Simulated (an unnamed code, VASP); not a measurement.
Fe in VASP and in the unnamed code

```
Fe
1.0
     0.00000    1.81490    1.81490
     1.81490    0.00000    1.81490
     1.81490    1.81490    0.00000
Fe
1
Direct
  0.00000 0.00000 0.00000
```

Alike in both runs: task relaxation of cell and atoms; functional PBE; k mesh 20 × 20 × 20; occupations gaussian, width 0.1 eV; collinear spin.

|  | VASP | unnamed code |
| --- | --- | --- |
| version | VASP 6.6.1 | unnamed code |
| potentials or method | VASP PAW PBE potentials, release 64 (Fe) | scalar-relativistic, plane waves, PAW |
| plane-wave cutoff (eV) | 600 | 420 |
| valence electrons in the cell | 8 | 16 |

```tsv
	VASP	unnamed code	unnamed code less VASP
gap on the k mesh at the Fermi level, each at its own relaxed structure (eV)	none	none	-
net moment per atom (μB)	2.60	2.60	+0.002
size of the moment on the site where the two differ most (μB)	2.60	2.65	+0.048
relaxed volume (Å³/atom)	12.04	12.06	+0.022
relaxed length of the cell vector where the two differ most in proportion (Å)	2.573	2.574	+0.0016
```

Site moments also hang on the region over which each program counts them. A gap of «none» marks a metal or a gap that the smearing closes. VASP's potentials hold 8 valence electrons a cell and the unnamed code's 16, so a difference there can come from the potentials and not from the codes.

Time and hardware:

- unnamed code: 90 s of wall time on 1 thread of an Intel Xeon at 2.5 GHz (Skylake/Cascade Lake), started by `dft run input.yaml --threads 1 --pin off --max-ram 2560MiB --backend cpu --events-out ev --progress --plain --runs-dir out`.

Each run was timed once on a shared host, so it is rough. The unnamed code's time covers its whole relaxation, of 4 steps. The unnamed code was a development build. These times show the scale of the cost.
